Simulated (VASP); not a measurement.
# V2O3 (R-3c) in VASP: a series of runs

The runs below take V2O3 through single point, with PBE+U.

Everything below comes from runs of VASP 6.6.1. Logs are shortened: lines on timing, memory, paths and dates and some standing lists are left out, and cuts for length are marked.

## Step 1: The cell of the first run

The structure is trigonal, space group R-3c (No. 167). Conventional cell: a = 4.952 Å, b = 4.952 Å, c = 14.002 Å, α = 90.00°, β = 90.00°, γ = 120.00°. V (site symmetry 3) has 6 O at 1.96 to 2.06 Å and 1 V at 2.70 Å within 2.7 Å. O (site symmetry 2) has 4 V at 1.96 to 2.06 Å and 12 O at 2.70 to 2.94 Å within 3.0 Å.

## Step 2: Single point, PBE+U, collinear spin, antiferromagnetic start

Input file INCAR:

```
PREC     = Accurate       # precision mode
ENCUT    = 600            # plane-wave cutoff, eV
EDIFF    = 1E-6           # SCF threshold, eV
ISMEAR   = -1             # smearing method
SIGMA    = 0.02           # smearing width, eV
LREAL    = F              # projectors in reciprocal space
LASPH    = T              # aspherical terms in the spheres
NELM     = 200            # most SCF steps
ALGO     = Normal         # electronic algorithm
ISIF     = 2              # what is computed and relaxed
LWAVE    = F              # write WAVECAR
LCHARG   = F              # write CHGCAR
ISPIN    = 2              # spin polarisation
MAGMOM   = 2 -2 -2 2 0 0 0 0 0 0 # initial moments
LORBIT   = 11             # projections on sites
LMAXMIX  = 4              # l up to which the mixer works
LDAU     = T              # DFT+U
LDAUTYPE = 2            
LDAUL    = 2 -1           # shell
LDAUU    = 6.5 0          # U, eV
LDAUJ    = 0 0          
LDAUPRINT= 1            
GGA      = PE             # functional
NBANDS   = 59             # bands
GGA_COMPAT= F
```

Input file KPOINTS:

```
regular mesh
0
Gamma
  2 2 2
```

Input file POSCAR:

```
V2O3
1.0
    2.4760004800      1.4295195400      4.6673300000
   -2.4760004800      1.4295195400      4.6673300000
    0.0000000000     -2.8590390800      4.6673300000
V O
4 6
Direct
    0.8463000000      0.8463000000      0.8463000000
    0.6537000000      0.6537000000      0.6537000000
    0.1537000000      0.1537000000      0.1537000000
    0.3463000000      0.3463000000      0.3463000000
    0.0650000000      0.4350000000      0.7500000000
    0.7500000000      0.0650000000      0.4350000000
    0.4350000000      0.7500000000      0.0650000000
    0.9350000000      0.5650000000      0.2500000000
    0.2500000000      0.9350000000      0.5650000000
    0.5650000000      0.2500000000      0.9350000000
```

Potentials or basis: VASP PAW PBE potentials, release 64 (V_sv, O).

Run with:

```sh
> cat potpaw_PBE.64/V_sv/POTCAR potpaw_PBE.64/O/POTCAR > POTCAR
> mpirun -np 1 vasp_std > vasp.out
```

OUTCAR:

```text
PREC = Accurate
   ENCUT = 600
   EDIFF = 1E-6
   ISMEAR = -1
   LREAL = F
   LASPH = T
   NELM = 200
   ISIF = 2
   ISPIN = 2
   LORBIT = 11
   GGA = PE

 ion  position               nearest neighbor table
   1  0.846  0.846  0.846-   9 1.96   8 1.96  10 1.96   6 2.06   7 2.06   5 2.06   2 2.70   3 2.88
                             3 2.88   3 2.88
   2  0.654  0.654  0.654-  10 1.96   8 1.96   9 1.96   7 2.06   6 2.06   5 2.06   1 2.70   4 2.88
                             4 2.88   4 2.88
   3  0.154  0.154  0.154-   6 1.96   5 1.96   7 1.96   9 2.06  10 2.06   8 2.06   4 2.70   1 2.88
                             1 2.88   1 2.88
   4  0.346  0.346  0.346-   7 1.96   5 1.96   6 1.96  10 2.06   9 2.06   8 2.06   3 2.70   2 2.88
                             2 2.88   2 2.88
   5  0.065  0.435  0.750-   3 1.96   4 1.96   1 2.06   2 2.06
   6  0.750  0.065  0.435-   3 1.96   4 1.96   1 2.06   2 2.06
   7  0.435  0.750  0.065-   4 1.96   3 1.96   2 2.06   1 2.06
   8  0.935  0.565  0.250-   1 1.96   2 1.96   3 2.06   4 2.06
   9  0.250  0.935  0.565-   1 1.96   2 1.96   3 2.06   4 2.06
  10  0.565  0.250  0.935-   2 1.96   1 1.96   4 2.06   3 2.06

  LATTYP: Found a trigonal (rhomboedric) cell.
 ALAT       =     5.4733969179
 COS(alpha) =     0.5907227939

  Lattice vectors:

 A1 = (   2.4760004800,   1.4295195400,   4.6673300000)
 A2 = (  -2.4760004800,   1.4295195400,   4.6673300000)
 A3 = (   0.0000000000,  -2.8590390800,   4.6673300000)

Analysis of symmetry for initial positions (statically):
=====================================================================
 Subroutine PRICEL returns:
 Original cell was already a primitive cell.

 Routine SETGRP: Setting up the symmetry group for a
 trigonal (rhombohedral) supercell.

 Subroutine GETGRP returns: Found 12 space group operations
 (whereof  6 operations were pure point group operations)
 out of a pool of 12 trial point group operations.

The static configuration has the point symmetry S_6 .
 The point group associated with its full space group is D_3d.

Analysis of symmetry for dynamics (positions and initial velocities):
=====================================================================
 Subroutine PRICEL returns:
 Original cell was already a primitive cell.

 Routine SETGRP: Setting up the symmetry group for a
 trigonal (rhombohedral) supercell.

 Subroutine GETGRP returns: Found 12 space group operations
 (whereof  6 operations were pure point group operations)
 out of a pool of 12 trial point group operations.

The dynamic configuration has the point symmetry S_6 .
 The point group associated with its full space group is D_3d.

Analysis of structural, dynamic, and magnetic symmetry:
=====================================================================
 Subroutine PRICEL returns:
 Original cell was already a primitive cell.

 Routine SETGRP: Setting up the symmetry group for a
 trigonal (rhombohedral) supercell.

 Subroutine GETGRP returns: Found 12 space group operations
 (whereof  6 operations were pure point group operations)
 out of a pool of 12 trial point group operations.

The overall configuration has the point symmetry S_6 .
 The point group associated with its full space group is D_3d.

 Subroutine INISYM returns: Found 12 space group operations
 (whereof  6 operations are pure point group operations),
 and found     1 'primitive' translations

----------------------------------------------------------------------------------------

                                     Primitive cell

  volume of cell :      99.1198

  direct lattice vectors                    reciprocal lattice vectors
     2.476000480  1.429519540  4.667330000     0.201938572  0.116589289  0.071418420
    -2.476000480  1.429519540  4.667330000    -0.201938572  0.116589289  0.071418420
     0.000000000 -2.859039080  4.667330000     0.000000000 -0.233178578  0.071418420

  length of vectors
     5.473396918  5.473396918  5.473396915     0.243870539  0.243870539  0.243870539

[... 107 lines left out ...]
   IVDW    =     0    specifies the selected vdW correction
   LEPSILON=     F    determine dielectric tensor
   LRPA    =     F    only Hartree local field effects (RPA)
 spin polarized calculation
  energy-cutoff  :      600.00
  volume of cell :       99.12
 maximum number of plane-waves:      3322
 NGX is ok and might be reduce to    48

 number of electron      87.9999994 magnetization       0.0000000

atom =   1  type =  1  l = 2

 onsite density matrix

spin component  1
[... 116 lines left out ...]
  o =  0.0392  v =  0.0000  0.0000  0.0000  0.0000  0.0000 -0.8151 -0.5713 -0.0000 -0.0000 -0.0954      0.0000  0.0000  0.0000  0.0000  0.0000  0.0000  0.0000  0.0000  0.0000  0.0000
  o =  0.0392  v =  0.0000  0.0000  0.0000  0.0000  0.0000 -0.0954  0.0000  0.0000 -0.5713  0.8151      0.0000  0.0000  0.0000  0.0000  0.0000  0.0000  0.0000  0.0000  0.0000  0.0000
  o =  0.0624  v =  0.0000  0.0000  0.0000  0.0000  0.0000 -0.0000 -0.0000  1.0000  0.0000 -0.0000      0.0000  0.0000  0.0000  0.0000  0.0000  0.0000  0.0000  0.0000  0.0000  0.0000
  o =  0.0747  v =  0.0000 -0.0000  1.0000  0.0000  0.0000  0.0000  0.0000  0.0000  0.0000  0.0000      0.0000  0.0000  0.0000  0.0000  0.0000  0.0000  0.0000  0.0000  0.0000  0.0000
  o =  0.1838  v =  0.0000  0.0000  0.0000  0.0000  0.0000 -0.5675  0.8207  0.0000  0.0000 -0.0664      0.0000  0.0000  0.0000  0.0000  0.0000  0.0000  0.0000  0.0000  0.0000  0.0000
  o =  0.1838  v =  0.0000  0.0000  0.0000  0.0000  0.0000  0.0664  0.0000  0.0000 -0.8207 -0.5675      0.0000  0.0000  0.0000  0.0000  0.0000  0.0000  0.0000  0.0000  0.0000  0.0000
  o =  0.2167  v =  0.6684 -0.7368 -0.0000 -0.0000  0.1022  0.0000  0.0000  0.0000  0.0000  0.0000      0.0000  0.0000  0.0000  0.0000  0.0000  0.0000  0.0000  0.0000  0.0000  0.0000
  o =  0.2167  v =  0.1022  0.0000  0.0000 -0.7368 -0.6684  0.0000  0.0000  0.0000  0.0000  0.0000      0.0000  0.0000  0.0000  0.0000  0.0000  0.0000  0.0000  0.0000  0.0000  0.0000
  o =  0.9395  v = -0.7283 -0.6761  0.0000 -0.0000 -0.1113  0.0000  0.0000  0.0000  0.0000  0.0000      0.0000  0.0000  0.0000  0.0000  0.0000  0.0000  0.0000  0.0000  0.0000  0.0000
  o =  0.9395  v =  0.1113 -0.0000  0.0000  0.6761 -0.7283  0.0000  0.0000  0.0000  0.0000  0.0000      0.0000  0.0000  0.0000  0.0000  0.0000  0.0000  0.0000  0.0000  0.0000  0.0000

 number of electron      87.9999994 magnetization      -0.0000000

 Free energy of the ion-electron system (eV)
  ---------------------------------------------------
  ext. energy  EPLUGINS =         0.00000000
  ---------------------------------------------------
  free energy    TOTEN  =       -72.62937623 eV

  energy without entropy =      -72.62937623  energy(sigma->0) =      -72.62937623

 E-fermi :   6.6645     XC(G=0): -12.0002

 val. band max:        6.0596565893   @ k =   0.0000   0.0000   0.0000
 cond. band min:       9.1027072974   @ k =   0.0000   0.0000   0.0000
 fundamental gap:      3.0430507081
 Fermi energy:         6.6644825136

 spin component 1

 k-point     1 :       0.0000    0.0000    0.0000
  band No.  band energies     occupation
      1     -58.2075      1.00000
      2     -58.2032      1.00000
      3     -56.3087      1.00000
      4     -56.3054      1.00000
      5     -32.3042      1.00000
      6     -32.2570      1.00000
[... 225 lines left out ...]
     55      12.8053      0.00000
     56      12.8053      0.00000
 Fermi energy:         6.6644825136

 spin component 2

 k-point     1 :       0.0000    0.0000    0.0000
  band No.  band energies     occupation
      1     -58.2075      1.00000
      2     -58.2032      1.00000
      3     -56.3087      1.00000
      4     -56.3054      1.00000
      5     -32.3042      1.00000
      6     -32.2570      1.00000
[... 225 lines left out ...]
     55      12.8053      0.00000
     56      12.8053      0.00000
 [bands above 56 left out]

------------------------ aborting loop because EDIFF is reached ----------------------------------------

  FORCE on cell =-STRESS in cart. coord.  units (eV):
  Direction    XX          YY          ZZ          XY          YZ          ZX
  --------------------------------------------------------------------------------------
  -------------------------------------------------------------------------------------
  Total       17.2735595     17.2735594     17.6524130      0.0000000      0.0000000      0.0000000
  in kB      279.2105622    279.2105608    285.3343667      0.0000000      0.0000000      0.0000000
  external PRESSURE =     281.2518299 kB  Pullay stress =       0.0000000 kB

 VOLUME and BASIS-vectors are now :
 -----------------------------------------------------------------------------
  energy-cutoff  :      600.00
  volume of cell :       99.12
      direct lattice vectors                 reciprocal lattice vectors
     2.476000480  1.429519540  4.667330000     0.201938572  0.116589289  0.071418420
    -2.476000480  1.429519540  4.667330000    -0.201938572  0.116589289  0.071418420
     0.000000000 -2.859039080  4.667330000     0.000000000 -0.233178578  0.071418420

 POSITION                                       TOTAL-FORCE (eV/Angst)
 -----------------------------------------------------------------------------------
      0.00000      0.00000     11.84988         0.000000     -0.000000      0.913402
      0.00000      0.00000      9.15310         0.000000     -0.000000     -0.913402
      0.00000      0.00000      2.15211         0.000000     -0.000000     -0.913402
      0.00000      0.00000      4.84889         0.000000     -0.000000      0.913402
     -0.91612     -1.42952      5.83416        -0.632125     -0.000000      0.000000
      1.69606     -0.07862      5.83416         0.316063     -0.547436      0.000000
     -0.77994      1.50814      5.83416         0.316063      0.547436      0.000000
      0.91612      1.42952      8.16783         0.632125     -0.000000      0.000000
     -1.69606      0.07862      8.16783        -0.316063      0.547436      0.000000
      0.77994     -1.50814      8.16783        -0.316063     -0.547436      0.000000
 -----------------------------------------------------------------------------------
    total drift:                               -0.000000     -0.000000      0.000000

  FREE ENERGIE OF THE ION-ELECTRON SYSTEM (eV)
  ---------------------------------------------------
  free  energy   TOTEN  =       -72.6293762317 eV

  energy  without entropy=      -72.6293762317  energy(sigma->0) =      -72.62937623

 total charge

# of ion       s       p       d       tot
------------------------------------------
    1        2.250   6.273   2.867  11.390
    2        2.250   6.273   2.867  11.390
    3        2.250   6.273   2.867  11.390
    4        2.250   6.273   2.867  11.390
    5        1.553   3.577   0.000   5.130
    6        1.553   3.577   0.000   5.130
    7        1.553   3.577   0.000   5.130
    8        1.553   3.577   0.000   5.130
    9        1.553   3.577   0.000   5.130
   10        1.553   3.577   0.000   5.130
--------------------------------------------------
tot         18.318  46.556  11.469  76.344

 magnetization (x)

# of ion       s       p       d       tot
------------------------------------------
    1        0.015   0.017   1.873   1.905
    2       -0.015  -0.017  -1.873  -1.905
    3       -0.015  -0.017  -1.873  -1.905
    4        0.015   0.017   1.873   1.905
    5        0.000   0.000   0.000   0.000
    6        0.000   0.000   0.000   0.000
    7        0.000   0.000   0.000   0.000
    8        0.000   0.000   0.000   0.000
    9        0.000   0.000   0.000   0.000
   10        0.000   0.000   0.000   0.000
--------------------------------------------------
tot          0.000   0.000   0.000   0.000
```

Run time: 76 s. Hardware: 1 thread of Intel Xeon 6975P-C (Granite Rapids), shared host; peak memory 0.4 GiB.

Results:

```yaml
Free_energy: -72.6294 eV
Pressure: 28.1 GPa
Largest_force: 0.913 eV/Å
Band_gap_on_the_k_mesh: 3.04 eV
Net_moment: 0.00 μB per cell
Site_moments: V +1.91, -1.91 (each value once); O +0.00 μB
Valence_electrons_inside_the_program's_atomic_spheres: V 11.39; O 5.13
```

Forces on the atoms (eV/Å):
```
V    0.000  0.000  0.913
V    0.000  0.000 -0.913
V    0.000  0.000 -0.913
V    0.000  0.000  0.913
O   -0.632  0.000  0.000
O    0.316 -0.547  0.000
O    0.316  0.547  0.000
O    0.632  0.000  0.000
O   -0.316  0.547  0.000
O   -0.316 -0.547  0.000
```

Stress tensor (GPa, compression positive):
```
27.92  0.00  0.00
 0.00 27.92  0.00
 0.00  0.00 28.53
```

Levels at points of the mesh, in eV from the valence-band top:
Spin up:
```tsv
k point	band 41	band 42	band 43	band 44	band 45	band 46	band 47	band 48
(0.00, 0.00, 0.00)	-0.76	-0.76	0.00	0.00	3.04	4.31	4.92	4.92
(0.50, 0.00, 0.00)	-0.78	-0.78	-0.04	-0.04	3.59	3.59	5.33	5.33
(0.50, 0.50, 0.00)	-0.83	-0.62	-0.40	-0.27	3.68	3.84	5.00	5.17
(0.50, 0.50, 0.50)	-0.50	-0.50	-0.50	-0.50	4.08	4.08	5.31	5.31
```
Spin down:
| k point | band 42 | band 43 | band 44 | band 45 | band 46 | band 47 |
| --- | --- | --- | --- | --- | --- | --- |
| (0.00, 0.00, 0.00) | -0.76 | 0.00 | 0.00 | 3.04 | 4.31 | 4.92 |
| (0.50, 0.00, 0.00) | -0.78 | -0.04 | -0.04 | 3.59 | 3.59 | 5.33 |
| (0.50, 0.50, 0.00) | -0.62 | -0.40 | -0.27 | 3.68 | 3.84 | 5.00 |
| (0.50, 0.50, 0.50) | -0.50 | -0.50 | -0.50 | 4.08 | 4.08 | 5.31 |

Eigenvalues of the final occupation matrices:
| site | spin | trace | eigenvalues |
| --- | --- | --- | --- |
| site 1 d | 1 | 2.39 | 0.07 0.22 0.22 0.94 0.94 |
| site 1 d | 2 | 0.51 | 0.04 0.04 0.06 0.18 0.18 |
| site 2 d | 1 | 0.51 | 0.04 0.04 0.06 0.18 0.18 |
| site 2 d | 2 | 2.39 | 0.07 0.22 0.22 0.94 0.94 |
| site 3 d | 1 | 0.51 | 0.04 0.04 0.06 0.18 0.18 |
| site 3 d | 2 | 2.39 | 0.07 0.22 0.22 0.94 0.94 |
| site 4 d | 1 | 2.39 | 0.07 0.22 0.22 0.94 0.94 |
| site 4 d | 2 | 0.51 | 0.04 0.04 0.06 0.18 0.18 |

Caveat: the k points lie up to 0.77 Å⁻¹ apart. The state reached can hang on the start; a lower one may exist.

(Part 1 of 2 ends here.)
